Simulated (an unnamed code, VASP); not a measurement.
# AlCo3: VASP beside the unnamed code

```
Al Co
1.0
     3.52932    0.00000    0.00000
     0.00000    3.52932    0.00000
     0.00000    0.00000    3.52932
Al Co
1 3
Cartesian
  0.0000 0.0000 0.0000
  1.7647 1.7647 0.0000
  1.7647 0.0000 1.7647
  0.0000 1.7647 1.7647
```

Alike in both runs: functional PBEsol; k mesh 12 × 12 × 12; occupations gaussian, width 0.1 eV; collinear spin.

The unnamed code relaxed the structure, and its values are those at the end. VASP's run is a single point on that final structure, the one shown.

|  | VASP | unnamed code |
| --- | --- | --- |
| version | VASP 6.6.1 | unnamed code |
| potentials or method | VASP PAW PBE potentials, release 64 (Al, Co) | scalar-relativistic, plane waves, PAW |
| plane-wave cutoff (eV) | 520 | 420 |
| valence electrons in the cell | 30 | 54 |

|  | VASP | unnamed code | unnamed code less VASP |
| --- | --- | --- | --- |
| gap on the k mesh at the Fermi level (eV) | none | none | - |
| pressure (GPa) | -0.5 | 0.0 | +0.47 |
| net moment per atom (μB) | 0.95 | 0.95 | +0.008 |
| size of the moment on the site where the two differ most (μB) | 1.29 | 1.32 | +0.030 |

VASP's potentials were made for PBE, not for PBEsol. Site moments also hang on the region over which each program counts them. A gap of «none» marks a metal or a gap that the smearing closes. VASP's potentials hold 30 valence electrons a cell and the unnamed code's 54, so a difference there can come from the potentials and not from the codes.

Run times:

|  | VASP | unnamed code |
| --- | --- | --- |
| wall time | not given | 214 s |
| run on | 1 core | 1 thread |
| processor | AMD EPYC 7R13 | Intel Xeon Platinum 8259CL (Skylake/Cascade Lake) |
| launch command | `mpirun -np 1 vasp_std > vasp.out` | `dft run input.yaml --threads 1 --pin off --max-ram 2560MiB --backend cpu --events-out ev --progress --plain --runs-dir out` |

Each time is that of a single run on a shared host, so it is rough. The unnamed code's time covers its whole relaxation, of 7 steps. The unnamed code was a development build. These times show the scale of the cost.
